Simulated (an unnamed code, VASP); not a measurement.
# Two plane-wave programs on SiNi3

The input INCAR:

```
ALGO = Normal
EDIFF = 1E-6
ENCUT = 600
GGA = PE
GGA_COMPAT = F
ISIF = 2
ISMEAR = -1
LASPH = T
LCHARG = F
LREAL = F
LWAVE = F
NBANDS = 25
NELM = 120
PREC = Accurate
SIGMA = 0.05
```

KPOINTS

```
k-points
0
Gamma
  7 7 7
```

The input POSCAR:

```
SiNi3
1.0
    3.1449559742      0.0000000000      0.0000000000
    0.0000000000      3.1449559742      0.0000000000
    0.0000000000      0.0000000000      3.1449559742
Si Ni
1 3
Direct
    0.0000000000      0.0000000000      0.0000000000
    0.0000000000      0.5000000000      0.5000000000
    0.5000000000      0.0000000000      0.5000000000
    0.5000000000      0.5000000000      0.0000000000
```

Input for the unnamed code:

```yaml
crystal:
  lattice:
    - [3.1449559742, 0.0, 0.0]
    - [0.0, 3.1449559742, 0.0]
    - [0.0, 0.0, 3.1449559742]
  atoms:
    - { symbol: Si, position: [0.0, 0.0, 0.0] }
    - { symbol: Ni, position: [0.0, 0.5, 0.5] }
    - { symbol: Ni, position: [0.5, 0.0, 0.5] }
    - { symbol: Ni, position: [0.5, 0.5, 0.0] }
kpoints:
  mp_grid: { grid: [7, 7, 7] }
scf:
  occupations: { method: fermi_dirac, width: 0.05 }
hamiltonian:
  xc: pbe
  pseudopotentials: { kind: paw }
output:
  forces: true
  stress: true
  eigenvalues: true
```

Change from the starting cell: volume scaled by 0.7, no spin polarisation, PAW files.

Alike in both runs: task single point; functional PBE; k mesh 7 × 7 × 7; occupations fermi-dirac, width 0.05 eV; no spin polarisation.

|  | VASP | unnamed code |
| --- | --- | --- |
| version | VASP 6.6.1 | unnamed code |
| potentials or method | VASP PAW PBE potentials, release 64 (Si, Ni) | PAW with the unnamed code's default frozen-core files, scalar-relativistic |
| plane-wave cutoff (eV) | 600 | 420 |
| valence electrons in the cell | 34 | 58 |

VASP gave:

```
pressure (GPa) : 148.6
```

Q: Estimate the unnamed code's values.

A: Pressure (GPa): 149.2.

Both programs put the cell under a high pressure, so it lies far from rest at this level. VASP's potentials hold 34 valence electrons a cell and the unnamed code's 58, so a difference there can come from the potentials and not from the codes.

Noted on VASP's run: the cell as given lies far from equilibrium.

Run times:

- unnamed code: 0.49 s of wall time on 2 threads of an Intel Xeon 6975P-C (Granite Rapids), started by `dft run input.yaml --threads 2 --pin off --max-ram 6144MiB --backend cpu --events-out ev --progress --plain --runs-dir out`.

Each run was timed once on a host shared with other jobs, which can slow it. A time includes anything else that the run computed. The unnamed code was a development build.
